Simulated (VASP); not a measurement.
# MnPt2 (P-3m1) in VASP: settings compared

Aim: see how the results for MnPt2 move with the level of theory and the settings. Levels: PBE, r2SCAN, r2SCANh. Tasks: single point.

Program: VASP 6.6.1. These are calculated values, not measurements. Logs are shortened: lines on timing, memory, paths and dates and some standing lists are left out, and cuts for length are marked.

### 1 The cell of the first run

It takes space group P-3m1 (No. 164, trigonal). Conventional cell: a = 2.858 Å, b = 2.858 Å, c = 6.533 Å, α = 90.00°, β = 90.00°, γ = 120.00°. Within 3.5 Å of Pt (site symmetry 3m) lie 3 Mn at 2.64 Å and 9 Pt at 2.86 to 2.91 Å. Mn (site symmetry -3m) has 6 Pt at 2.64 Å and 6 Mn at 2.86 Å within 3.5 Å.

### 2 Single point, PBE, collinear spin, ferromagnetic start

INCAR

```
SYSTEM = MnPt2
PREC = Accurate
ENCUT = 520
EDIFF = 1E-6
ISMEAR = 0
SIGMA = 0.013000000000000001
LREAL = .FALSE.
LASPH = .TRUE.
NELM = 150
ALGO = Normal
ISIF = 2
LWAVE = .FALSE.
LCHARG = .FALSE.
ISPIN = 2
MAGMOM = 0 0 4
LORBIT = 11
LMAXMIX = 4
GGA = PE
NBANDS = 28
```

KPOINTS

```
regular mesh
0
G
  11 11 4
  0 0 0
```

POSCAR

```
MnPt2
1.0
    2.8584044518      0.0000000000      0.0000000000
   -1.4292022259      2.4754508696      0.0000000000
    0.0000000000      0.0000000000      6.5325040000
Pt Mn
2 1
Direct
    0.6666666667      0.3333333333      0.3162060000
    0.3333333333      0.6666666667      0.6837940000
    0.0000000000      0.0000000000      0.0000000000
```

Potentials or basis: VASP PAW PBE potentials, release 64 (Pt, Mn_pv).

The run is started by

```
> cat potpaw_PBE.64/Pt/POTCAR potpaw_PBE.64/Mn_pv/POTCAR > POTCAR
> mpirun -np 1 vasp_std > vasp.out
```

OUTCAR:

```text
SYSTEM = MnPt2
   PREC = Accurate
   ENCUT = 520
   EDIFF = 1E-6
   ISMEAR = 0
   LREAL = .FALSE.
   LASPH = .TRUE.
   NELM = 150
   ISIF = 2
   ISPIN = 2
   LORBIT = 11
   GGA = PE

 ion  position               nearest neighbor table
   1  0.667  0.333  0.316-   3 2.64   3 2.64   3 2.64   2 2.91   2 2.91   2 2.91
   2  0.333  0.667  0.684-   3 2.64   3 2.64   3 2.64   1 2.91   1 2.91   1 2.91
   3  0.000  0.000  0.000-   1 2.64   2 2.64   1 2.64   2 2.64   1 2.64   2 2.64

  LATTYP: Found a hexagonal cell.
 ALAT       =     2.8584044518
 C/A-ratio  =     2.2853672775

  Lattice vectors:

 A1 = (   2.8584044518,   0.0000000000,   0.0000000000)
 A2 = (  -1.4292022259,   2.4754508696,   0.0000000000)
 A3 = (   0.0000000000,   0.0000000000,   6.5325040000)

Analysis of symmetry for initial positions (statically):
=====================================================================
 Subroutine PRICEL returns:
 Original cell was already a primitive cell.

 Routine SETGRP: Setting up the symmetry group for a
 hexagonal supercell.

 Subroutine GETGRP returns: Found 12 space group operations
 (whereof 12 operations were pure point group operations)
 out of a pool of 24 trial point group operations.

The static configuration has the point symmetry D_3d.

Analysis of symmetry for dynamics (positions and initial velocities):
=====================================================================
 Subroutine PRICEL returns:
 Original cell was already a primitive cell.

 Routine SETGRP: Setting up the symmetry group for a
 hexagonal supercell.

 Subroutine GETGRP returns: Found 12 space group operations
 (whereof 12 operations were pure point group operations)
 out of a pool of 24 trial point group operations.

The dynamic configuration has the point symmetry D_3d.

Analysis of structural, dynamic, and magnetic symmetry:
=====================================================================
 Subroutine PRICEL returns:
 Original cell was already a primitive cell.

 Routine SETGRP: Setting up the symmetry group for a
 hexagonal supercell.

 Subroutine GETGRP returns: Found 12 space group operations
 (whereof 12 operations were pure point group operations)
 out of a pool of 24 trial point group operations.

The overall configuration has the point symmetry D_3d.

 Subroutine INISYM returns: Found 12 space group operations
 (whereof 12 operations are pure point group operations),
 and found     1 'primitive' translations
[... 120 lines left out ...]
  Thomas-Fermi vector in A             =   2.579293
   LORBIT       =     11    0 simple, 1 ext, 2 COOP (PROOUT), +10 PAW based schemes
   GGA     = PE    functional components
   LHFCALC =     F    Hartree Fock is set to
   AEXX    =    0.0000 exact exchange contribution
   IVDW    =     0    specifies the selected vdW correction
   LEPSILON=     F    determine dielectric tensor
   LRPA    =     F    only Hartree local field effects (RPA)
 spin polarized calculation
 Gauss-broadening in eV      SIGMA  =   0.01
  energy-cutoff  :      520.00
  volume of cell :       46.22
 maximum number of plane-waves:      1260
 NGX is ok and might be reduce to    24

 number of electron      32.9999989 magnetization       4.6316218

 Free energy of the ion-electron system (eV)
  ---------------------------------------------------
  ext. energy  EPLUGINS =         0.00000000
  ---------------------------------------------------
  free energy    TOTEN  =       -21.78893957 eV

  energy without entropy =      -21.78861951  energy(sigma->0) =      -21.78877954

 E-fermi :   9.5403     XC(G=0): -12.8412

 val. band max:        9.5397040642   @ k =   0.4545   0.0000   0.2500
 cond. band min:       9.5408143358   @ k =   0.4545   0.0000   0.0000
 fundamental gap:      0.0011102716
 Fermi energy:         9.5402891047

 spin component 1

 k-point     1 :       0.0000    0.0000    0.0000
  band No.  band energies     occupation
      1     -40.2488      1.00000
      2     -40.2445      1.00000
      3     -40.2445      1.00000
      4       0.2450      1.00000
      5       2.5687      1.00000
      6       3.6939      1.00000
[... 733 lines left out ...]
     27      23.5247      0.00000
     28      24.9983      0.00000

 [... further k-points ...]

 spin component 2

 k-point     1 :       0.0000    0.0000    0.0000
  band No.  band energies     occupation
      1     -36.2443      1.00000
      2     -36.1569      1.00000
      3     -36.1569      1.00000
      4       0.4948      1.00000
      5       2.7133      1.00000
      6       4.5001      1.00000
[... 733 lines left out ...]
     27      24.0830      0.00000
     28      25.4409      0.00000

 [... further k-points ...]

------------------------ aborting loop because EDIFF is reached ----------------------------------------

  FORCE on cell =-STRESS in cart. coord.  units (eV):
  Direction    XX          YY          ZZ          XY          YZ          ZX
  --------------------------------------------------------------------------------------
  -------------------------------------------------------------------------------------
  Total       -0.3748639     -0.3748639      0.4367824      0.0000000     -0.0000000      0.0000000
  in kB      -12.9935107    -12.9935107     15.1397251      0.0000000     -0.0000000      0.0000000
  external PRESSURE =      -3.6157654 kB  Pullay stress =       0.0000000 kB

 VOLUME and BASIS-vectors are now :
 -----------------------------------------------------------------------------
  energy-cutoff  :      520.00
  volume of cell :       46.22
      direct lattice vectors                 reciprocal lattice vectors
     2.858404452  0.000000000  0.000000000     0.349845523  0.201983407  0.000000000
    -1.429202226  2.475450870  0.000000000     0.000000000  0.403966814  0.000000000
     0.000000000  0.000000000  6.532504000     0.000000000  0.000000000  0.153080656

 POSITION                                       TOTAL-FORCE (eV/Angst)
 -----------------------------------------------------------------------------------
      1.42920      0.82515      2.06562        -0.000000     -0.000000      0.038799
     -0.00000      1.65030      4.46689         0.000000      0.000000     -0.038799
      0.00000      0.00000      0.00000         0.000000      0.000000     -0.000000
 -----------------------------------------------------------------------------------
    total drift:                               -0.000000     -0.000000     -0.000000

  FREE ENERGIE OF THE ION-ELECTRON SYSTEM (eV)
  ---------------------------------------------------
  free  energy   TOTEN  =       -21.7889395663 eV

  energy  without entropy=      -21.7886195086  energy(sigma->0) =      -21.78877954

 total charge

# of ion       s       p       d       tot
------------------------------------------
    1        0.650   0.531   8.050   9.230
    2        0.650   0.531   8.050   9.230
    3        0.319   6.266   4.964  11.549
--------------------------------------------------
tot          1.618   7.328  21.064  30.009

 magnetization (x)

# of ion       s       p       d       tot
------------------------------------------
    1       -0.018  -0.003   0.348   0.326
    2       -0.018  -0.003   0.348   0.326
    3        0.018   0.025   3.751   3.795
--------------------------------------------------
tot         -0.018   0.019   4.447   4.448
```

OSZICAR:

```text
N       E                     dE             d eps       ncg     rms          rms(c)
DAV:   1     0.278722310442E+03    0.27872E+03   -0.16920E+04  6536   0.127E+03
DAV:   2    -0.110076332462E+02   -0.28973E+03   -0.26977E+03  6584   0.344E+02
DAV:   3    -0.231200161553E+02   -0.12112E+02   -0.11807E+02  7272   0.771E+01
DAV:   4    -0.232568126267E+02   -0.13680E+00   -0.13667E+00  7360   0.802E+00
DAV:   5    -0.232592591325E+02   -0.24465E-02   -0.24465E-02  7152   0.111E+00    0.181E+01
DAV:   6    -0.238259501880E+02   -0.56669E+00   -0.12649E+01  7088   0.367E+01    0.200E+01
DAV:   7    -0.222746039588E+02    0.15513E+01   -0.10011E+01  7784   0.431E+01    0.124E+01
DAV:   8    -0.215951570070E+02    0.67945E+00   -0.24257E+00  7348   0.102E+01    0.570E+00
DAV:   9    -0.217411450192E+02   -0.14599E+00   -0.12183E-01  7252   0.277E+00    0.363E+00
DAV:  10    -0.217726147018E+02   -0.31470E-01   -0.12264E-01  7340   0.317E+00    0.182E+00
DAV:  11    -0.217868272037E+02   -0.14213E-01   -0.25591E-02  7084   0.125E+00    0.764E-01
DAV:  12    -0.217879958520E+02   -0.11686E-02   -0.20527E-03  7712   0.414E-01    0.418E-01
DAV:  13    -0.217887394829E+02   -0.74363E-03   -0.79268E-04  7456   0.311E-01    0.177E-01
DAV:  14    -0.217889231923E+02   -0.18371E-03   -0.27377E-04  7264   0.127E-01    0.615E-02
DAV:  15    -0.217889360324E+02   -0.12840E-04   -0.36716E-05  7040   0.665E-02    0.273E-02
DAV:  16    -0.217889390315E+02   -0.29991E-05   -0.63992E-06  7148   0.206E-02    0.792E-03
DAV:  17    -0.217889395663E+02   -0.53486E-06   -0.39506E-07  3780   0.534E-03
   1 F= -.21788940E+02 E0= -.21788780E+02  d E =-.320058E-03  mag=     4.6318
```

stdout:

```text
POSCAR found type information on POSCAR PtMn
 POSCAR found :  2 types and       3 ions
 scaLAPACK will be used
 LDA part: xc-table for (Slater+PW92), standard interpolation
 POSCAR, INCAR and KPOINTS ok, starting setup
 FFT: planning ... GRIDC
 FFT: planning ... GRID_SOFT
 FFT: planning ... GRID
 WAVECAR not read
 entering main loop
```

It took 3.6 min on 1 thread of Oxide Virtual Turin-like, shared host; peak memory 0.24 GiB.

Results:

* Free energy: -21.7889 eV
* Pressure: -0.4 GPa
* Largest force: 0.039 eV/Å
* Net moment: 4.63 μB per cell
* Site moments: Pt +0.33; Mn +3.79 μB
* Valence electrons inside the program's atomic spheres: Pt 9.23; Mn 11.55

Forces on the atoms (eV/Å):
```
Pt   0.000  0.000  0.039
Pt   0.000  0.000 -0.039
Mn   0.000  0.000  0.000
```

Stress tensor (GPa, compression positive):
```
-1.30  0.00  0.00
 0.00 -1.30  0.00
 0.00  0.00  1.51
```

Caveat: spin-orbit coupling is left out, which moves the levels of the heavy elements.

### 3 Single point, PBE, collinear spin, ferromagnetic start

INCAR

```
PREC = Accurate
ENCUT = 520
EDIFF = 1E-7
ISMEAR = 0
SIGMA = 0.014
LREAL = F
LASPH = T
NELM = 150
ALGO = Normal
ISIF = 2
LWAVE = F
LCHARG = F
ISPIN = 2
MAGMOM = 0 0 4
LORBIT = 11
LMAXMIX = 4
GGA = PE
NBANDS = 28
```

KPOINTS

```
regular mesh
0
Gamma
  11 11 4
```

POSCAR is that of step 2.

Potentials or basis: VASP PAW PBE potentials, release 64 (Pt, Mn_pv).

The run is started by

```
> cat potpaw_PBE.64/Pt/POTCAR potpaw_PBE.64/Mn_pv/POTCAR > POTCAR
> mpirun -np 1 vasp_std > vasp.out
```

Run time: 4.2 min. Hardware: 1 thread of Oxide Virtual Turin-like, shared host; peak memory 0.24 GiB.

Results (log left out):

| Property | Result |
| --- | --- |
| Free energy | -21.7890 eV |
| Pressure | -0.4 GPa |
| Largest force | 0.039 eV/Å |
| Net moment | 4.63 μB per cell |
| Site moments | Pt +0.33; Mn +3.79 μB |
| Valence electrons inside the program's atomic spheres | Pt 9.23; Mn 11.55 |

Forces on the atoms (eV/Å):
```
Pt   0.000  0.000  0.039
Pt   0.000  0.000 -0.039
Mn   0.000  0.000  0.000
```

Stress tensor (GPa, compression positive):
```
-1.30  0.00  0.00
 0.00 -1.30  0.00
 0.00  0.00  1.52
```

Levels at points of the mesh, in eV from the Fermi level:
Spin up:
| k point | band 17 | band 18 | band 19 | band 20 | band 21 | band 22 |
| --- | --- | --- | --- | --- | --- | --- |
| (0.00, 0.00, 0.00) | -1.59 | -1.08 | -1.08 | -0.83 | -0.83 | 10.06 |
| (0.00, 0.00, 0.50) | -1.76 | -1.76 | -0.15 | -0.15 | 0.27 | 6.05 |
Spin down:
```
           k point  band 12  band 13  band 14  band 15  band 16  band 17  band 18  band 19
(0.00, 0.00, 0.00)    -2.36    -1.85    -1.85    -0.89    -0.89     0.75     1.36     1.36
(0.00, 0.00, 0.50)    -1.56    -1.56    -1.39    -1.39     0.32     0.51     1.41     1.41
```

Caveat: spin-orbit coupling is left out, which moves the levels of the heavy elements.

(Part 1 of 3 ends here.)
